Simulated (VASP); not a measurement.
Ca: single point with PBE+D3(BJ)

Ca:

```
Ca
1.0
    -2.28070    2.23513    2.23942
     2.24019   -2.20782    2.17132
     2.20109    2.12821   -2.21200
Ca
1
Direct
  0.50095 0.50013 0.00337
```

This cell differs from its parent crystal: the cell strained at random.

```
Program                : VASP 6.6.1
Task                   : single point
Functional             : PBE
Dispersion             : D3(BJ)
Potentials or basis    : VASP PAW PBE potentials, release 64 (Ca_sv)
Cutoff                 : 520 eV
k mesh                 : 7 × 7 × 7
Occupations            : methfessel-paxton, width 0.025 eV
Spin                   : no spin polarisation
Dipole correction      : no
Further INCAR settings : ALGO = Normal; EDIFF = 1e-06; NBANDS = 11
```

The pressure is -1.0 GPa, the band gap on the k mesh is zero (bands 5 and 6 overlap by 0.37 eV) and the dispersion energy per atom is -0.228 eV.

Stress tensor (GPa, compression positive):
```
-0.93  0.35  0.01
 0.35 -1.13 -0.05
 0.01 -0.05 -1.05
```

Levels at points of the mesh, in eV from the Fermi level:
| k point | band 1 | band 2 | band 3 | band 4 | band 5 | band 6 | band 7 | band 8 | band 9 | band 10 |
| --- | --- | --- | --- | --- | --- | --- | --- | --- | --- | --- |
| (0.00, 0.00, 0.00) | -42.08 | -23.00 | -22.99 | -22.99 | -4.03 | 2.17 | 2.25 | 2.44 | 3.30 | 3.39 |

It took 54 s on 1 thread of Intel(R) Xeon(R) Platinum 8375C CPU @ 2.90GHz (Ice Lake) (shared host), peak memory 0.22 GiB.

Caveat: the cell differs from its parent crystal (the cell strained at random).
